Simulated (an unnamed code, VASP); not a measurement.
**Two plane-wave programs on Cd2S**

```
CELL_PARAMETERS angstrom
4.61964 0.00000 0.00000
0.00000 4.61964 0.00000
0.00000 0.00000 4.07569
ATOMIC_POSITIONS crystal
Cd 0.00000 0.50000 0.33612
Cd 0.50000 0.00000 0.33612
S 0.00000 0.00000 0.28373
```

Alike in both runs: task relaxation of cell and atoms; functional PBE; k mesh 4 × 4 × 4; occupations gaussian, width 0.1 eV; no spin polarisation.

|  | VASP | unnamed code |
| --- | --- | --- |
| version | VASP 6.6.1 | unnamed code |
| potentials or method | VASP PAW PBE potentials, release 64 (Cd, S), cutoff 600 eV | scalar-relativistic, plane waves, PAW |
| valence electrons in the cell | 30 | 46 |

The unnamed code gave:

* gap on the k mesh at the Fermi level, each at its own relaxed structure (eV): none
* relaxed volume (Å³/atom): 33.86
* relaxed cell length with the largest relative difference (Å): 5.200

What did VASP give for the same quantities?

gap on the k mesh at the Fermi level, each at its own relaxed structure (eV): none; relaxed volume (Å³/atom): 34.13; relaxed cell length with the largest relative difference (Å): 5.222.

A gap of «none» marks a metal or a gap that the smearing closes. VASP's potentials hold 30 valence electrons a cell and the unnamed code's 46, so a difference there can come from the potentials and not from the codes.

The k mesh is coarse, so the values compare programs but aren't converged. Noted on VASP's run: the volume moved by over 15 %.

Time and hardware:

|  | VASP | unnamed code |
| --- | --- | --- |
| wall time | not given | 32 s |
| run on | 1 core | 1 thread |
| processor | AMD EPYC 7R13 | Intel Xeon Platinum 8259CL (Skylake/Cascade Lake) |
| launch command | `mpirun -np 1 vasp_std > vasp.out` | `dft run input.yaml --threads 1 --pin off --max-ram 2560MiB --backend cpu --events-out ev --progress --plain --runs-dir out` |

Each run was timed once on a host shared with other jobs, which can slow it. The unnamed code's time covers its whole relaxation, of 8 steps. The unnamed code was a development build. These times show the scale of the cost.
